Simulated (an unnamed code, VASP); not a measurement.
## Two plane-wave programs on HfO2

```
Hf O
1.0
     3.56705    0.00000    0.00000
     0.00000    3.56705    0.00000
     0.00000    0.00000    5.16593
Hf O
2 4
Direct
  0.50000 0.50000 0.50000
  0.00000 0.00000 0.00000
  0.00000 0.50000 0.70010
  0.50000 0.00000 0.79990
  0.50000 0.00000 0.29990
  0.00000 0.50000 0.20010
```

Alike in both runs: functional PBEsol; k mesh 6 × 6 × 6; occupations gaussian, width 0.02 eV; no spin polarisation.

The unnamed code relaxed the structure, and its values are those at the end. VASP's run is a single point on that final structure, the one shown.

|  | VASP | unnamed code |
| --- | --- | --- |
| version | VASP 6.6.1 | unnamed code |
| potentials or method | VASP PAW PBE potentials, release 64 (Hf_pv, O) | scalar-relativistic, plane waves, PAW |
| plane-wave cutoff (eV) | 520 | 420 |
| valence electrons in the cell | 44 | 76 |

|  | VASP | unnamed code | unnamed code less VASP |
| --- | --- | --- | --- |
| gap on the k mesh at the Fermi level (eV) | 4.57 | 4.57 | 0.000 |
| least direct gap on the mesh (eV) | 4.65 | 4.65 | +0.002 |
| pressure (GPa) | -3.3 | 0.0 | +3.25 |
| rms of the force components (eV/Å) | 0.014 | 0.000 | -0.0135 |

VASP's potentials were made for PBE, not for PBEsol. With one functional, cell and mesh, what is left measures potentials, basis and numerics. VASP's potentials hold 44 valence electrons a cell and the unnamed code's 76, so a difference there can come from the potentials and not from the codes.

Neither program's run includes spin-orbit coupling.

Cost of the runs:

|  | unnamed code | VASP |
| --- | --- | --- |
| wall time | 33 s | not given |
| run on | 1 thread | 1 core |
| processor | Intel Xeon 6975P-C (Granite Rapids) | AMD EPYC 9R45 (Zen 5) |
| launch command | `dft run input.yaml --threads 1 --pin off --max-ram 3072MiB --backend cpu --events-out ev --progress --plain --runs-dir out` | `mpirun -np 1 vasp_std > vasp.out` |

Each time is that of a single run on a host shared with other jobs, which can slow it. The unnamed code's time covers its whole relaxation, of 8 steps. The unnamed code was a development build.
